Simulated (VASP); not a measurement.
# PtSO in VASP: further runs

Aim: see how the results for PtSO move with the level of theory and the settings. Levels: LDA, PBE, PBEsol. Tasks: single point.

Everything below comes from runs of VASP 6.6.1. Logs are shortened: lines on timing, memory, paths and dates and some standing lists are left out, and cuts for length are marked.

## 1. The cell of the first run

The cell holds a slab with vacuum, 3 atoms: a = 3.319 Å, b = 3.319 Å, c = 29.108 Å, α = 90.00°, β = 90.00°, γ = 120.00°.

## 2. Single point, LDA

INCAR reads:

```
SYSTEM = PtSO
PREC = Accurate
ENCUT = 520
EDIFF = 1E-6
ISMEAR = -1
SIGMA = 0.02
LREAL = .FALSE.
LASPH = .TRUE.
NELM = 100
ALGO = Normal
ISIF = 2
LWAVE = .FALSE.
LCHARG = .FALSE.
LDIPOL = .TRUE.
IDIPOL = 3
DIPOL = 0.5 0.5 0.309
NBANDS = 18
```

KPOINTS reads:

```
Automatic mesh
0
G
  12 12 1
  0 0 0
```

POSCAR reads:

```
PtSO
1.0
    3.3194460222      0.0000000000      0.0000000000
   -1.6597230111      2.8747245817      0.0000000000
    0.0000000000      0.0000000000     29.1078253048
Pt O S
1 1 1
Direct
    0.0000000000      0.0000000000      0.3119026244
    0.3333333333      0.6666666667      0.3442494150
    0.6666666667      0.3333333333      0.2714335743
```

Potentials or basis: VASP PAW LDA potentials, release 64 (Pt, O, S).

Launch:

```sh
$ cat potpaw_LDA.64/Pt/POTCAR potpaw_LDA.64/O/POTCAR potpaw_LDA.64/S/POTCAR > POTCAR
$ mpirun -np 1 vasp_std > vasp.out
```

OUTCAR:

```text
SYSTEM = PtSO
   PREC = Accurate
   ENCUT = 520
   EDIFF = 1E-6
   ISMEAR = -1
   LREAL = .FALSE.
   LASPH = .TRUE.
   NELM = 100
   ISIF = 2

 ion  position               nearest neighbor table
   1  0.000  0.000  0.312-   2 2.14   2 2.14   2 2.14   3 2.25   3 2.25   3 2.25
   2  0.333  0.667  0.344-   1 2.14   1 2.14   1 2.14
   3  0.667  0.333  0.271-   1 2.25   1 2.25   1 2.25

  LATTYP: Found a hexagonal cell.
 ALAT       =     3.3194460222
 C/A-ratio  =     8.7688804427

  Lattice vectors:

 A1 = (   3.3194460222,   0.0000000000,   0.0000000000)
 A2 = (  -1.6597230111,   2.8747245817,   0.0000000000)
 A3 = (   0.0000000000,   0.0000000000,  29.1078253048)

Analysis of symmetry for initial positions (statically):
=====================================================================
 Subroutine PRICEL returns:
 Original cell was already a primitive cell.

 Routine SETGRP: Setting up the symmetry group for a
 hexagonal supercell.

 Subroutine GETGRP returns: Found  6 space group operations
 (whereof  6 operations were pure point group operations)
 out of a pool of 24 trial point group operations.

The static configuration has the point symmetry C_3v.

Analysis of symmetry for dynamics (positions and initial velocities):
=====================================================================
 Subroutine PRICEL returns:
 Original cell was already a primitive cell.

 Routine SETGRP: Setting up the symmetry group for a
 hexagonal supercell.

 Subroutine GETGRP returns: Found  6 space group operations
 (whereof  6 operations were pure point group operations)
 out of a pool of 24 trial point group operations.

The dynamic configuration has the point symmetry C_3v.

 Subroutine INISYM returns: Found  6 space group operations
 (whereof  6 operations are pure point group operations),
 and found     1 'primitive' translations

----------------------------------------------------------------------------------------

                                     Primitive cell

  volume of cell :     277.7612

  direct lattice vectors                    reciprocal lattice vectors
     3.319446022  0.000000000  0.000000000     0.301255087  0.173929706  0.000000000
    -1.659723011  2.874724582  0.000000000     0.000000000  0.347859411  0.000000000
     0.000000000  0.000000000 29.107825305     0.000000000  0.000000000  0.034355023

  length of vectors
     3.319446022  3.319446022 29.107825305     0.347859411  0.347859411  0.034355023

  position of ions in fractional coordinates (direct lattice)
     0.000000000  0.000000000  0.311902624
     0.333333333  0.666666667  0.344249415
     0.666666667  0.333333333  0.271433574

  ion indices of the primitive-cell ions
   primitive index   ion index
                 1           1
                 2           2
                 3           3

----------------------------------------------------------------------------------------

 KPOINTS: Automatic mesh

Automatic generation of k-mesh.
 Grid dimensions read from file:
 generate k-points for:   12   12    1

 Generating k-lattice:

  Cartesian coordinates                     Fractional coordinates (reciprocal lattice)
     0.025104591  0.014494142  0.000000000     0.083333333  0.000000000  0.000000000
     0.000000000  0.028988284  0.000000000     0.000000000  0.083333333  0.000000000
     0.000000000  0.000000000  0.034355023     0.000000000  0.000000000  1.000000000

  Length of vectors
     0.028988284  0.028988284  0.034355023

  Shift w.r.t. Gamma in fractional coordinates (k-lattice)
     0.000000000  0.000000000  0.000000000

 Subroutine IBZKPT returns following result:
 ===========================================

 Found     19 irreducible k-points:

 Following reciprocal coordinates:
            Coordinates               Weight
  0.000000  0.000000  0.000000      1.000000
  0.083333  0.000000  0.000000      6.000000
  0.166667 -0.000000  0.000000      6.000000
  0.250000  0.000000  0.000000      6.000000
  0.333333  0.000000  0.000000      6.000000
  0.416667  0.000000  0.000000      6.000000
[... 11 lines left out ...]
  0.333333  0.250000  0.000000     12.000000
  0.333333  0.333333  0.000000      2.000000
   k-points           NKPTS =     19   k-points in BZ     NKDIM =     19   number of bands    NBANDS=     18
   number of dos      NEDOS =    301   number of ions     NIONS =      3
   total plane-waves  NPLWV = 169344
   dimension x,y,z NGX =    28 NGY =   28 NGZ =  216
   dimension x,y,z NGXF=    56 NGYF=   56 NGZF=  432
   ions per type =               1   1   1
   NGX,Y,Z   is equivalent  to a cutoff of  14.02, 14.02, 12.34 a.u.
   NGXF,Y,Z  is equivalent  to a cutoff of  28.05, 28.05, 24.67 a.u.
 SYSTEM =  PtSO
   PREC   = accura    normal or accurate (medium, high low for compatibility)
   ISTART =      0    job   : 0-new  1-cont  2-samecut
   ICHARG =      2    charge: 1-file 2-atom 10-const
   ISPIN  =      1    spin polarized calculation?
   LNONCOLLINEAR =      F non collinear calculations
   LSORBIT =      F    spin-orbit coupling
   LASPH  =      T    aspherical Exc in radial PAW
   ENCUT  =  520.0 eV  38.22 Ry    6.18 a.u.   6.17  6.17 54.12*2*pi/ulx,y,z
   NELM   =    100;   NELMIN=  2; NELMDL= -5     # of ELM steps
   EDIFF  = 0.1E-05   stopping-criterion for ELM
   LREAL  =      F    real-space projection
   EDIFFG = 0.1E-04   stopping-criterion for IOM
   NSW    =      0    number of steps for IOM
   IBRION =     -1    ionic relax: 0-MD 1-quasi-New 2-CG
   NFREE  =      0    steps in history (QN), initial steepest desc. (CG)
   ISIF   =      2    stress and relaxation
   ISYM   =      2    0-nonsym 1-usesym 2-fastsym
   POTIM  = 0.5000    time-step for ionic-motion
   TEBEG  =    0.0;   TEEND  =   0.0 temperature during run
   PSTRESS=    0.0 pullay stress
   NELECT =      22.0000    total number of electrons
   NUPDOWN=      -1.0000    fix difference up-down
   EMIN   =  10.00;   EMAX   =-10.00  energy-range for DOS
   EFERMI =   0.00;   METHOD = LEGACY
   ISMEAR =    -1;   SIGMA  =   0.02  broadening in eV -4-tet -1-fermi 0-gaus
   EFERMI_NEDOS =   21; number of points for ismear=-14 and -15
   IALGO  =     38    algorithm
   IMIX   =      4    mixing-type and parameters
     AMIX     =   0.40;   BMIX     =  1.00
     AMIX_MAG =   1.60;   BMIX_MAG =  1.00
  volume/ion in A,a.u.               =      92.59       624.81
  Fermi-wavevector in a.u.,A,eV,Ry     =   0.703059  1.328589  6.725253  0.494292
  Thomas-Fermi vector in A             =   1.787927
   LORBIT       =      0    0 simple, 1 ext, 2 COOP (PROOUT), +10 PAW based schemes
   GGA     = CA    functional components
   LHFCALC =     F    Hartree Fock is set to
   AEXX    =    0.0000 exact exchange contribution
   IVDW    =     0    specifies the selected vdW correction
   LEPSILON=     F    determine dielectric tensor
   LRPA    =     F    only Hartree local field effects (RPA)
 non-spin polarized calculation
  energy-cutoff  :      520.00
  volume of cell :      277.76
 maximum number of plane-waves:      7506
 NGX is ok and might be reduce to    28
   NGX = 13   NGY = 13   NGZ =109

 number of electron      22.0000000 magnetization

 dipolmoment           0.000000      0.000000      0.119105 electrons x Angstroem

 Free energy of the ion-electron system (eV)
  ---------------------------------------------------
  ext. energy  EPLUGINS =         0.00000000
  ---------------------------------------------------
  free energy    TOTEN  =       -18.83142366 eV

  energy without entropy =      -18.83142365  energy(sigma->0) =      -18.83142366

 E-fermi :  -4.3985     XC(G=0):  -2.1769

 val. band max:       -4.8711406946   @ k =   0.1667  -0.0000   0.0000
 cond. band min:      -3.6255112598   @ k =   0.3333   0.3333   0.0000
 fundamental gap:      1.2456294349
 Fermi energy:        -4.3984979485

 k-point     1 :       0.0000    0.0000    0.0000
  band No.  band energies     occupation
      1     -22.4192      2.00000
      2     -18.7927      2.00000
      3     -11.5861      2.00000
      4     -11.5861      2.00000
      5     -10.8879      2.00000
      6      -8.0457      2.00000
[... 10 lines left out ...]
     17       2.0762      0.00000
     18       2.4741      0.00000

 k-point     2 :       0.0833    0.0000    0.0000
  band No.  band energies     occupation
      1     -22.3657      2.00000
      2     -18.7922      2.00000
      3     -11.5915      2.00000
      4     -11.5136      2.00000
      5     -10.7437      2.00000
      6      -8.2839      2.00000
[... 10 lines left out ...]
     17       2.2183      0.00000
     18       3.0245      0.00000

 k-point     3 :       0.1667   -0.0000    0.0000
  band No.  band energies     occupation
      1     -22.2244      2.00000
      2     -18.7717      2.00000
      3     -11.5378      2.00000
      4     -11.3164      2.00000
      5     -10.4291      2.00000
      6      -8.8935      2.00000
[... 10 lines left out ...]
     17       2.5655      0.00000
     18       3.3806      0.00000

 k-point     4 :       0.2500    0.0000    0.0000
  band No.  band energies     occupation
      1     -22.0468      2.00000
      2     -18.6875      2.00000
      3     -11.4152      2.00000
      4     -11.0623      2.00000
      5     -10.3033      2.00000
      6      -9.3459      2.00000
[... 10 lines left out ...]
     17       2.9062      0.00000
     18       3.2785      0.00000

 k-point     5 :       0.3333    0.0000    0.0000
  band No.  band energies     occupation
      1     -21.8939      2.00000
      2     -18.5168      2.00000
      3     -11.5651      2.00000
      4     -10.8590      2.00000
      5     -10.4276      2.00000
      6      -9.0601      2.00000
[... 10 lines left out ...]
     17       3.2089      0.00000
     18       3.8757      0.00000

 k-point     6 :       0.4167    0.0000    0.0000
  band No.  band energies     occupation
      1     -21.8018      2.00000
      2     -18.3168      2.00000
      3     -12.0499      2.00000
      4     -10.7672      2.00000
      5     -10.1022      2.00000
      6      -8.7011      2.00000
[... 10 lines left out ...]
     17       4.3038      0.00000
     18       4.9002      0.00000

 k-point     7 :       0.5000    0.0000    0.0000
  band No.  band energies     occupation
      1     -21.7727      2.00000
      2     -18.2231      2.00000
      3     -12.2738      2.00000
      4     -10.7478      2.00000
      5      -9.8496      2.00000
      6      -8.6355      2.00000
[... 10 lines left out ...]
     17       4.7792      0.00000
     18       5.5994      0.00000

 k-point     8 :       0.0833    0.0833    0.0000
  band No.  band energies     occupation
      1     -22.2683      2.00000
      2     -18.7815      2.00000
      3     -11.5637      2.00000
      4     -11.3760      2.00000
      5     -10.5173      2.00000
      6      -8.6199      2.00000
[... 10 lines left out ...]
     17       2.4625      0.00000
     18       3.2826      0.00000
[... 124 lines left out ...]
     17       3.8708      0.00000
     18       4.2214      0.00000

 k-point    15 :       0.3333    0.1667    0.0000
  band No.  band energies     occupation
      1     -21.7685      2.00000
      2     -18.2509      2.00000
      3     -11.8119      2.00000
      4     -10.7503      2.00000
      5      -9.9982      2.00000
      6      -9.2257      2.00000
[... 10 lines left out ...]
     17       4.6752      0.00000
     18       4.9634      0.00000

 k-point    16 :       0.4167    0.1667    0.0000
  band No.  band energies     occupation
      1     -21.7446      2.00000
      2     -18.1662      2.00000
      3     -11.9759      2.00000
      4     -10.7796      2.00000
      5      -9.7893      2.00000
      6      -8.9972      2.00000
[... 10 lines left out ...]
     17       5.0698      0.00000
     18       5.4336      0.00000

 k-point    17 :       0.2500    0.2500    0.0000
  band No.  band energies     occupation
      1     -21.7670      2.00000
      2     -18.2600      2.00000
      3     -11.6018      2.00000
      4     -10.6481      2.00000
      5     -10.2219      2.00000
      6      -9.4905      2.00000
[... 10 lines left out ...]
     17       4.5206      0.00000
     18       4.7035      0.00000

 k-point    18 :       0.3333    0.2500    0.0000
  band No.  band energies     occupation
      1     -21.7290      2.00000
      2     -18.1318      2.00000
      3     -11.6748      2.00000
      4     -10.7935      2.00000
      5     -10.0986      2.00000
      6      -9.1573      2.00000
[... 10 lines left out ...]
     17       5.0713      0.00000
     18       5.7636      0.00000

 k-point    19 :       0.3333    0.3333    0.0000
  band No.  band energies     occupation
      1     -21.7155      2.00000
      2     -18.0852      2.00000
      3     -11.5210      2.00000
      4     -10.8974      2.00000
      5     -10.2388      2.00000
      6      -8.9722      2.00000
[... 10 lines left out ...]
     17       5.3673      0.00000
     18       6.4240      0.00000

------------------------ aborting loop because EDIFF is reached ----------------------------------------

 vacuum level on the upper side and lower side of the slab       (xc-potential included)         0.947        -1.248

  FORCE on cell =-STRESS in cart. coord.  units (eV):
  Direction    XX          YY          ZZ          XY          YZ          ZX
  --------------------------------------------------------------------------------------
  -------------------------------------------------------------------------------------
  Total        0.0962587      0.0962587      0.0262247      0.0000000      0.0000000      0.0000000
  in kB        0.5552377      0.5552377      0.1512691      0.0000000      0.0000000      0.0000000
  external PRESSURE =       0.4205815 kB  Pullay stress =       0.0000000 kB

 VOLUME and BASIS-vectors are now :
 -----------------------------------------------------------------------------
  energy-cutoff  :      520.00
  volume of cell :      277.76
      direct lattice vectors                 reciprocal lattice vectors
     3.319446022  0.000000000  0.000000000     0.301255087  0.173929706  0.000000000
    -1.659723011  2.874724582  0.000000000     0.000000000  0.347859411  0.000000000
     0.000000000  0.000000000 29.107825305     0.000000000  0.000000000  0.034355023

 POSITION                                       TOTAL-FORCE (eV/Angst)
 -----------------------------------------------------------------------------------
      0.00000      0.00000      9.07881         0.000000      0.000000     -0.018987
     -0.00000      1.91648     10.02035         0.000000      0.000000      0.039727
      1.65972      0.95824      7.90084        -0.000000     -0.000000     -0.020740
 -----------------------------------------------------------------------------------
    total drift:                               -0.000000     -0.000000     -0.000722

  FREE ENERGIE OF THE ION-ELECTRON SYSTEM (eV)
  ---------------------------------------------------
  free  energy   TOTEN  =       -18.8314236550 eV

  energy  without entropy=      -18.8314236550  energy(sigma->0) =      -18.83142366

 vacuum level on the upper side and lower side of the slab         2.983         0.736
```

Wall time 96 s (1 thread of AMD EPYC 9R45 (Zen 5), shared host); peak memory 0.35 GiB.

What came out:

| Quantity | Value |
| --- | --- |
| Free energy | -18.8314 eV |
| Largest force | 0.040 eV/Å |
| Band gap on the k mesh | 1.25 eV (least direct gap 1.60 eV) |

Forces in eV/Å, atoms in the order of the input:
```
Pt   0.000  0.000 -0.019
O    0.000  0.000  0.040
S    0.000  0.000 -0.021
```

Caveat: spin-orbit coupling is left out, which moves the levels of the heavy elements.

## 3. Single point, PBE

This run uses another cell than the first one.

INCAR reads:

```
SYSTEM = PtSO
PREC = Accurate ; ENCUT = 520
EDIFF = 1E-7 ; ISMEAR = -1
SIGMA = 0.02 ; LREAL = .FALSE.
LASPH = .TRUE. ; NELM = 100
ALGO = Normal ; ISIF = 2
LWAVE = .FALSE. ; LCHARG = .FALSE.
LDIPOL = .TRUE. ; IDIPOL = 3
DIPOL = 0.5 0.5 0.309 ; GGA = PE
NBANDS = 18
```

KPOINTS is that of step 2.

POSCAR reads:

```
PtSO
1.0
    3.3429149168      0.0000000000      0.0000000000
   -1.6714574584      2.8950492407      0.0000000000
    0.0000000000      0.0000000000     29.1078253048
Pt O S
1 1 1
Direct
    0.0000000000      0.0000000000      0.3119033094
    0.3333333333      0.6666666667      0.3450409456
    0.6666666667      0.3333333333      0.2706413587
```

Potentials or basis: VASP PAW PBE potentials, release 64 (Pt, O, S).

Launch:

```sh
$ cat potpaw_PBE.64/Pt/POTCAR potpaw_PBE.64/O/POTCAR potpaw_PBE.64/S/POTCAR > POTCAR
$ mpirun -np 1 vasp_std > vasp.out
```

Run time: 2 min. Hardware: 1 thread of AMD EPYC 9R45 (Zen 5), shared host; peak memory 0.45 GiB.

The run converged. Its results:

```yaml
Free_energy: -16.1699 eV
Largest_force: 0.309 eV/Å
Band_gap_on_the_k_mesh: 1.29 eV (least direct gap 1.63 eV)
```

Forces on the atoms (eV/Å):
```
Pt   0.000  0.000 -0.126
O    0.000  0.000  0.309
S    0.000  0.000 -0.183
```

Levels at points of the mesh, in eV from the valence-band top:
| k point | band 9 | band 10 | band 11 | band 12 | band 13 | band 14 |
| --- | --- | --- | --- | --- | --- | --- |
| (0.00, 0.00, 0.00) | -1.08 | -1.08 | -0.36 | 3.33 | 3.33 | 4.62 |
| (0.50, 0.00, 0.00) | -2.04 | -1.74 | -1.15 | 2.41 | 3.00 | 5.91 |

Caveat: spin-orbit coupling is left out, which moves the levels of the heavy elements.

(Part 1 of 2 ends here.)
